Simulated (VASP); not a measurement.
Set up this calculation in VASP 6.6.1, as the native input.

* Task: relaxation of cell and atoms
* Functional: PBEsol
* Potentials or basis: VASP PAW PBE potentials, release 64 (Ba_sv)
* Cutoff: 500 eV
* k mesh: 12 × 12 × 12
* Occupations: methfessel-paxton, width 0.05 eV
* Spin: no spin polarisation
* Dipole correction: no
* Further INCAR settings: ALGO = Normal; EDIFF = 1e-07; IBRION = 2; EDIFFG = -0.01; NSW = 80; ISIF = 3

The structure of Ba lies in POSCAR:

```
Ba
1.0
    0.0000000000      3.2326700000      3.2326700000
    3.2326700000      0.0000000000      3.2326700000
    3.2326700000      3.2326700000      0.0000000000
Ba
1
Direct
    0.0000000000      0.0000000000      0.0000000000
```

This isn't the form of Ba at room conditions, which is bcc.

One way to write it, as run:

INCAR

```
ALGO = Normal ; EDIFF = 1E-7
EDIFFG = -0.01 ; ENCUT = 500
GGA = PS ; GGA_COMPAT = False
IBRION = 2 ; ISIF = 3
ISMEAR = 1 ; LASPH = True
LCHARG = False ; LREAL = False
LWAVE = False ; NELM = 120
NELMIN = 4 ; NSW = 80
PREC = Accurate ; SIGMA = 0.05
```

KPOINTS

```
k-points
0
Gamma
  12 12 12
```

Potentials or basis: VASP PAW PBE potentials, release 64 (Ba_sv).

Command:

```console
$ cat potpaw_PBE.64/Ba_sv/POTCAR > POTCAR
$ mpirun -np 1 vasp_std > vasp.out
```

Results of the run:

```
Relaxed volume                        : 59.25 Å³/atom
Relaxed cell                          : a = 4.376 Å, b = 4.376 Å, c = 4.376 Å, α = 60.00°, β = 60.00°, γ = 60.00°
Space group after relaxing (to 0.1 Å) : Fm-3m (No. 225)
Energy gained by relaxing             : 28.8 meV/atom
Ionic steps                           : 4
Pressure after relaxing               : 0.0 GPa
Band gap on the k mesh                : zero (bands 5 and 6 overlap by 0.40 eV)
```

Caveat: the PAW data sets were made with another functional, which shifts forces and pressure a little; spin-orbit coupling is left out, which moves the levels of the heavy elements.

Run time: 2.4 min on 1 thread of Intel(R) Xeon(R) Processor (Emerald Rapids), on a shared host, peak memory 0.23 GiB.
